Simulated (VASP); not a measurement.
## Ir3O: single point with PBE

Ir3O, a slab with vacuum:

```
Ir O
1.0
     2.71458    0.00000    0.00000
    -1.35729    2.35090    0.00000
     0.00000    0.00000   44.00000
Ir O
3 1
Direct
  0.00000 0.00000 0.44963
  0.33333 0.66667 0.50000
  0.66667 0.33333 0.55037
  0.00000 0.00000 0.57992
```

```json
{
  "Program": "VASP 6.6.1",
  "Task": "single point",
  "Functional": "PBE",
  "Potentials or basis": "VASP PAW PBE potentials, release 64 (Ir, O)",
  "Cutoff": "520 eV",
  "k mesh": "4 × 4 × 1",
  "Occupations": "fermi-dirac, width 0.1 eV",
  "Spin": "no spin polarisation"
}
```

The largest force is 1.262 eV/Å and the band gap on the k mesh is zero (an odd number of electrons rules out a gap without spin polarisation).

Forces on the atoms (eV/Å):
```
Ir   0.000  0.000 -0.262
Ir   0.000  0.000 -0.209
Ir   0.000  0.000 -0.791
O    0.000  0.000  1.262
```

Levels at points of the mesh, in eV from the Fermi level:
```tsv
k point	band 13	band 14	band 15	band 16	band 17	band 18	band 19	band 20	band 21	band 22
(0.00, 0.00, 0.00)	-2.62	-2.46	-2.46	-0.99	-0.99	-0.17	0.14	0.14	1.05	1.05
(0.50, 0.00, 0.00)	-0.50	-0.11	0.09	0.69	1.17	1.49	1.93	2.48	3.46	5.87
```

Run time: 53 s on 1 thread of Intel(R) Xeon(R) 6975P-C (Granite Rapids), with other jobs on the host, peak memory 0.36 GiB.

Caveat: the k points lie up to 0.67 Å⁻¹ apart, too coarse for converged energies and pressures of a metal; spin-orbit coupling is left out, which moves the levels of the heavy elements; an odd number of electrons without spin polarisation forces a metal; a magnetic or distorted state may lie lower.
